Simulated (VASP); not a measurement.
HfO2, 3 atoms in the cell. The structure is cubic, space group Fm-3m (No. 225). Conventional cell: a = 5.097 Å, b = 5.097 Å, c = 5.097 Å, α = 90.00°, β = 90.00°, γ = 90.00°. Hf (site symmetry m-3m) has 8 O at 2.21 Å within 2.9 Å. O (site symmetry -43m) has 4 Hf at 2.21 Å and 6 O at 2.55 Å within 2.9 Å. 

```yaml
Program: VASP 6.6.1
Task: relaxation of cell and atoms
Functional: PBE
Potentials_or_basis: VASP PAW PBE potentials, release 64 (Hf_pv, O)
Cutoff: 600 eV
k_mesh: 8 × 8 × 8
Occupations: gaussian, width 0.02 eV
Spin: no spin polarisation
Dipole_correction: no
Further_INCAR_settings: ALGO = Normal; EDIFF = 1e-07; IBRION = 2; EDIFFG = -0.002; NSW = 100; ISIF = 3
```

Potentials or basis: VASP PAW PBE potentials, release 64 (Hf_pv, O).

Command:

```console
$ cat potpaw_PBE.64/Hf_pv/POTCAR potpaw_PBE.64/O/POTCAR > POTCAR
$ mpirun -np 1 vasp_std > vasp.out
```

Hardware: 1 thread of Intel(R) Xeon(R) Processor (Emerald Rapids), with other jobs on the host.

Task: How long does it take, and how much memory?

Result: Wall time 64 s on 1 thread of Intel(R) Xeon(R) Processor (Emerald Rapids) (shared host), peak memory 0.18 GiB. Counts: scf iterations 35, k points 29, ion steps 3.
